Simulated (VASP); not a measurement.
Input of a VASP 6.6.1 run:

Contents of INCAR:

```
SYSTEM = In3Sb
ALGO = Normal
EDIFF = 1E-6
ENCUT = 520
GGA = PE
ISIF = 2
ISMEAR = 0
LASPH = .TRUE.
LCHARG = .FALSE.
LREAL = .FALSE.
LWAVE = .FALSE.
NBANDS = 30
NELM = 100
PREC = Accurate
SIGMA = 0.1
```

KPOINTS

```
k-points
0
G
  6 6 4
  0 0 0
```

Contents of POSCAR:

```
In3Sb
1.0
    5.5633555643     -0.0000000029      0.0000000000
   -2.7816777796      4.8180072504      0.0000000000
    0.0000000000      0.0000000000      5.7401184126
In Sb
3 1
Direct
    0.3333333333      0.6666666667      0.0000000000
    0.6666666667      0.3333333333      0.0000000000
    0.0000000000      0.0000000000      0.0000000000
    0.0000000000      0.0000000000      0.5000000000
```

Potentials or basis: VASP PAW PBE potentials, release 64 (In_d, Sb).

Command:

```console
$ cat potpaw_PBE.64/In_d/POTCAR potpaw_PBE.64/Sb/POTCAR > POTCAR
$ mpirun -np 1 vasp_std > vasp.out
```

(1) What does it give for the band gap on the k mesh?

(2) Predict the pressure.

Results:

(1) zero (bands 22 and 23 overlap by 0.84 eV).

(2) 0.0 GPa.

Caveat: spin-orbit coupling is left out, which moves the levels of the heavy elements.

Timing: the PBE single point behind this (4 atoms in its input) took 3.3 min of wall time on one MPI rank of Intel Xeon 8259CL. The host was shared with other jobs.
